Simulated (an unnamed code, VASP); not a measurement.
**One calculation of PC5, two programs**

```
P C
1.0
    -1.32285    1.32285    6.00871
     1.32285   -1.32285    6.00871
     1.32285    1.32285   -6.00871
P C
1 5
Direct
  0.00000 0.00000 0.00000
  0.89750 0.39750 0.50000
  0.60250 0.10250 0.50000
  0.32359 0.32359 0.00000
  0.25000 0.75000 0.50000
  0.67641 0.67641 0.00000
```

Alike in both runs: functional PBE; k mesh 7 × 7 × 7; occupations gaussian, width 0.2 eV; no spin polarisation.

The unnamed code relaxed the structure, and its values are those at the end. VASP's run is a single point on that final structure, the one shown.

|  | VASP | unnamed code |
| --- | --- | --- |
| version | VASP 6.6.1 | unnamed code |
| potentials or method | VASP PAW PBE potentials, release 64 (P, C) | scalar-relativistic, plane waves, PAW |
| plane-wave cutoff (eV) | 600 | 420 |
| valence electrons in the cell | 25 | 25 |

```csv
,VASP,unnamed code,unnamed code less VASP
gap on the k mesh at the Fermi level (eV),none,none,-
pressure (GPa),-0.8,-0.3,+0.50
rms of the force components (eV/Å),0.018,0.003,-0.0155
```

A gap of «none» marks a metal or a gap that the smearing closes.

Run times:

|  | unnamed code | VASP |
| --- | --- | --- |
| wall time | 58 s | not given |
| run on | 1 thread | 1 core |
| processor | Arm Neoverse V1 | Intel Xeon 8481C |
| launch command | `dft run input.yaml --threads 1 --pin off --max-ram 2560MiB --backend cpu --events-out ev --progress --plain --runs-dir out` | `mpirun -np 1 vasp_std > vasp.out` |

Each run was timed once on a shared host, so it is rough. The unnamed code's time covers its whole relaxation, of 8 steps. The unnamed code was a development build. These times show the scale of the cost.
